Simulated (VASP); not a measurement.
# SnS2 in VASP: a series of runs, part 2 of 2

VASP 6.6.1. The steps go on from the part before.

## 3. Single point, PBE+D3(BJ)

Input file INCAR:

```
  ALGO = Normal
  DIPOL = 0.5 0.5 0.500
  EDIFF = 1E-6
  ENCUT = 400
  GGA = PE
  GGA_COMPAT = False
  IDIPOL = 3
  ISIF = 2
  ISMEAR = 0
  IVDW = 12
  LASPH = True
  LCHARG = False
  LDIPOL = True
  LREAL = False
  LWAVE = False
  NBANDS = 20
  NELM = 120
  NELMDL = -8
  PREC = Accurate
  SIGMA = 0.02
```

Input file KPOINTS:

```
k-points
0
Gamma
  9 9 1
```

Input file POSCAR:

```
SnS2
1.0
    3.5910000000      0.0000000000      0.0000000000
   -1.7955000000      3.1098972250      0.0000000000
    0.0000000000      0.0000000000     31.9155374534
S Sn
2 1
Direct
    0.0000000000      0.0000000000      0.4547229373
    0.6666666667      0.3333333333      0.5453057766
    0.3333333333      0.6666666667      0.5000146952
```

Potentials or basis: VASP PAW PBE potentials, release 64 (S, Sn_d).

Run with:

```console
$ cat potpaw_PBE.64/S/POTCAR potpaw_PBE.64/Sn_d/POTCAR > POTCAR
$ mpirun -np 1 vasp_std > vasp.out
```

It took 39 s on 1 thread of Intel Xeon 6975P-C (Granite Rapids), shared host; peak memory 0.35 GiB.

It converged, with:

```yaml
Free_energy: -13.8278 eV
Largest_force: 0.770 eV/Å
Band_gap_on_the_k_mesh: 1.80 eV, indirect (least direct gap 2.06 eV)
Dispersion_energy_per_atom: -0.244 eV
```

Forces in eV/Å, atoms in the order of the input:
```
S    0.000  0.000 -0.770
S    0.000  0.000  0.770
Sn   0.000  0.000  0.000
```

Levels at points of the mesh, in eV from the valence-band top:
| k point | band 9 | band 10 | band 11 | band 12 | band 13 | band 14 | band 15 | band 16 | band 17 | band 18 |
| --- | --- | --- | --- | --- | --- | --- | --- | --- | --- | --- |
| (0.00, 0.00, 0.00) | -0.96 | -0.52 | -0.52 | -0.09 | -0.09 | 2.85 | 3.97 | 5.62 | 5.62 | 6.33 |

Caveat: spin-orbit coupling is left out, which moves the levels of the heavy elements.

## 4. Single point, PBE+D3(BJ)

Input file INCAR:

```
SYSTEM = SnS2
PREC = Accurate
ENCUT = 400
EDIFF = 1E-6
ISMEAR = 0
SIGMA = 0.02
LREAL = .FALSE.
LASPH = .TRUE.
NELM = 120
ALGO = Normal
ISIF = 2
LWAVE = .FALSE.
LCHARG = .FALSE.
LDIPOL = .TRUE.
IDIPOL = 3
DIPOL = 0.5 0.5 0.500
GGA = PE
IVDW = 12
NBANDS = 20
GGA_COMPAT = .FALSE.
NELMDL = -8
```

Input file KPOINTS:

```
regular mesh
0
G
  9 9 1
  0 0 0
```

Input file POSCAR:

```
SnS2
1.0
    3.5910000000      0.0000000000      0.0000000000
   -1.7955000000      3.1098972250      0.0000000000
    0.0000000000      0.0000000000     31.9155374534
S Sn
2 1
Direct
    0.0000000000      0.0000000000      0.4523103193
    0.6666666667      0.3333333333      0.5477183946
    0.3333333333      0.6666666667      0.5000147132
```

Run with:

```console
$ cat potpaw_PBE.64/S/POTCAR potpaw_PBE.64/Sn_d/POTCAR > POTCAR
$ mpirun -np 1 vasp_std > vasp.out
```

Run time: 42 s. Hardware: 1 thread of Intel Xeon 6975P-C (Granite Rapids), shared host; peak memory 0.35 GiB.

The run converged. Its results:

```
Free energy                : -13.8734 eV
Largest force              : 0.160 eV/Å
Band gap on the k mesh     : 1.52 eV, indirect (least direct gap 1.86 eV)
Dispersion energy per atom : -0.240 eV
```

Forces in eV/Å, atoms in the order of the input:
```
S    0.000  0.000  0.160
S    0.000  0.000 -0.160
Sn   0.000  0.000  0.000
```

Levels at points of the mesh, in eV from the valence-band top:
| k point | band 11 | band 12 | band 13 | band 14 | band 15 | band 16 |
| --- | --- | --- | --- | --- | --- | --- |
| (0.00, 0.00, 0.00) | -0.43 | -0.05 | -0.05 | 2.58 | 4.02 | 5.59 |

Caveat: spin-orbit coupling is left out, which moves the levels of the heavy elements.

## 5. Single point, PBE+D3(BJ)

Input file INCAR:

```
  PREC = Accurate
  ENCUT = 400
  EDIFF = 1E-6
  ISMEAR = 0
  SIGMA = 0.02
  LREAL = False
  LASPH = True
  NELM = 120
  ALGO = Normal
  ISIF = 2
  LWAVE = False
  LCHARG = True
  LDIPOL = True
  IDIPOL = 3
  DIPOL = 0.5 0.5 0.500
  GGA = PE
  IVDW = 12
  LELF = True
  LVHAR = True
  LVACPOTAV = True
  NBANDS = 20
  GGA_COMPAT = False
  NELMDL = -8
```

Input file KPOINTS:

```
regular mesh
0
Gamma
  9 9 1
```

Input file POSCAR:

```
SnS2
1.0
    3.5910000000      0.0000000000      0.0000000000
   -1.7955000000      3.1098972250      0.0000000000
    0.0000000000      0.0000000000     31.9155374534
S Sn
2 1
Direct
    0.0000000000      0.0000000000      0.4498820350
    0.6666666667      0.3333333333      0.5501466790
    0.3333333333      0.6666666667      0.5000147314
```

Potentials or basis: VASP PAW PBE potentials, release 64 (S, Sn_d).

Run with:

```console
$ cat potpaw_PBE.64/S/POTCAR potpaw_PBE.64/Sn_d/POTCAR > POTCAR
$ mpirun -np 1 vasp_std > vasp.out
```

OUTCAR:

```text
PREC = Accurate
   ENCUT = 400
   EDIFF = 1E-6
   ISMEAR = 0
   LREAL = False
   LASPH = True
   NELM = 120
   ISIF = 2
   GGA = PE
   IVDW = 12
   NELMDL = -8
 IVDW          = 12

 ion  position               nearest neighbor table
   1  0.000  0.000  0.450-   3 2.62   3 2.62   3 2.62
   2  0.667  0.333  0.550-   3 2.62   3 2.62   3 2.62
   3  0.333  0.667  0.500-   2 2.62   2 2.62   2 2.62   1 2.62   1 2.62   1 2.62

  LATTYP: Found a hexagonal cell.
 ALAT       =     3.5910000000
 C/A-ratio  =     8.8876461859

  Lattice vectors:

 A1 = (   3.5910000000,   0.0000000000,   0.0000000000)
 A2 = (  -1.7955000000,   3.1098972250,   0.0000000000)
 A3 = (   0.0000000000,   0.0000000000,  31.9155374534)

Analysis of symmetry for initial positions (statically):
=====================================================================
 Subroutine PRICEL returns:
 Original cell was already a primitive cell.

 Routine SETGRP: Setting up the symmetry group for a
 hexagonal supercell.

 Subroutine GETGRP returns: Found 12 space group operations
 (whereof  6 operations were pure point group operations)
 out of a pool of 24 trial point group operations.

The static configuration has the point symmetry C_3v.
[... 162 lines left out ...]
 Fermi energy:        -4.1142171581

 k-point     1 :       0.0000    0.0000    0.0000
  band No.  band energies     occupation
      1     -25.2904      2.00000
      2     -25.2904      2.00000
      3     -25.2261      2.00000
      4     -25.2013      2.00000
      5     -25.2013      2.00000
      6     -17.7842      2.00000
[... 265 lines left out ...]
     19       5.1456      0.00000
     20       5.1626      0.00000

------------------------ aborting loop because EDIFF is reached ----------------------------------------

 vacuum level on the upper side and lower side of the slab       (xc-potential included)        -0.138        -0.139

 Edisp (eV)   -0.70844

 E8    (eV) :    -0.3105

  FORCE on cell =-STRESS in cart. coord.  units (eV):
  Direction    XX          YY          ZZ          XY          YZ          ZX
  --------------------------------------------------------------------------------------
  -------------------------------------------------------------------------------------
  Total       0.29343     0.29343    -3.18377     0.00000     0.00000     0.00000
  in kB       1.31902     1.31902   -14.31162     0.00000     0.00000     0.00000
  external pressure =       -3.89 kB  Pullay stress =        0.00 kB

 VOLUME and BASIS-vectors are now :
 -----------------------------------------------------------------------------
  energy-cutoff  :      400.00
  volume of cell :      356.42
      direct lattice vectors                 reciprocal lattice vectors
     3.591000000  0.000000000  0.000000000     0.278473963  0.160777017  0.000000000
    -1.795500000  3.109897225  0.000000000     0.000000000  0.321554035  0.000000000
     0.000000000  0.000000000 31.915537453     0.000000000  0.000000000  0.031332701

 POSITION                                       TOTAL-FORCE (eV/Angst)
 -----------------------------------------------------------------------------------
      0.00000      0.00000     14.35823        -0.000000      0.000000      0.986285
      1.79550      1.03663     17.55823         0.000000      0.000000     -0.986285
     -0.00000      2.07326     15.95824         0.000000      0.000000     -0.000000
 -----------------------------------------------------------------------------------
    total drift:                               -0.000000      0.000000      0.022621

  FREE ENERGIE OF THE ION-ELECTRON SYSTEM (eV)
  ---------------------------------------------------
  free  energy   TOTEN  =       -13.7830050005 eV

  energy  without entropy=      -13.7830050005  energy(sigma->0) =      -13.78300500

 vacuum level on the upper side and lower side of the slab         2.128         2.126
```

It took 40 s on 1 thread of Intel Xeon 6975P-C (Granite Rapids), shared host; peak memory 0.36 GiB.

Results:

- Free energy: -13.7830 eV
- Largest force: 0.986 eV/Å
- Band gap on the k mesh: 1.23 eV, indirect (least direct gap 1.62 eV)
- Dispersion energy per atom: -0.236 eV
- Ionisation potential of the upper face: 6.38 eV

Forces in eV/Å, atoms in the order of the input:
```
S    0.000  0.000  0.986
S    0.000  0.000 -0.986
Sn   0.000  0.000  0.000
```

Levels at points of the mesh, in eV from the valence-band top:
| k point | band 9 | band 10 | band 11 | band 12 | band 13 | band 14 | band 15 | band 16 | band 17 | band 18 |
| --- | --- | --- | --- | --- | --- | --- | --- | --- | --- | --- |
| (0.00, 0.00, 0.00) | -1.55 | -0.35 | -0.35 | -0.02 | -0.02 | 2.27 | 4.06 | 5.57 | 5.57 | 6.02 |

Caveat: spin-orbit coupling is left out, which moves the levels of the heavy elements.
